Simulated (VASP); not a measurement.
Set up this calculation in VASP 6.6.1, as the native input.

| Item | Value |
| --- | --- |
| Task | single point |
| Functional | LDA |
| Potentials or basis | VASP PAW LDA potentials, release 64 (Si) |
| Cutoff | 500 eV |
| k mesh | 13 × 13 × 13 |
| Occupations | fermi-dirac, width 0.02 eV |
| Spin | no spin polarisation |
| Dipole correction | no |
| Further INCAR settings | ALGO = Normal; EDIFF = 1e-06; NBANDS = 11 |

The structure of Si lies in POSCAR:

```
Si
1.0
    0.0000000000      2.7218511865      2.7218511865
    2.7218511865      0.0000000000      2.7218511865
    2.7218511865      2.7218511865      0.0000000000
Si
2
Direct
    0.2500000000      0.2500000000      0.2500000000
    0.0000000000      0.0000000000      0.0000000000
```

The input as run:

INCAR

```
PREC = Accurate ; ENCUT = 500
EDIFF = 1E-6 ; ISMEAR = -1
SIGMA = 0.02 ; LREAL = F
LASPH = T ; NELM = 120
ALGO = Normal ; ISIF = 2
LWAVE = F ; LCHARG = F
GGA = CA ; NBANDS = 11
GGA_COMPAT = F
```

KPOINTS

```
regular mesh
0
Gamma
  13 13 13
```

Potentials or basis: VASP PAW LDA potentials, release 64 (Si).

The run is started by

```console
$ cat potpaw_LDA.64/Si/POTCAR > POTCAR
$ mpirun -np 1 vasp_std > vasp.out
```

Results of the run:

The pressure is -2.1 GPa and the band gap on the k mesh is 0.51 eV (least direct gap 2.52 eV).

Caveat: an odd mesh through Γ misses points on the zone boundary, where band edges can lie.

It took 27 s on 1 thread of Intel(R) Xeon(R) Processor (Emerald Rapids), on a shared host, peak memory 0.15 GiB.
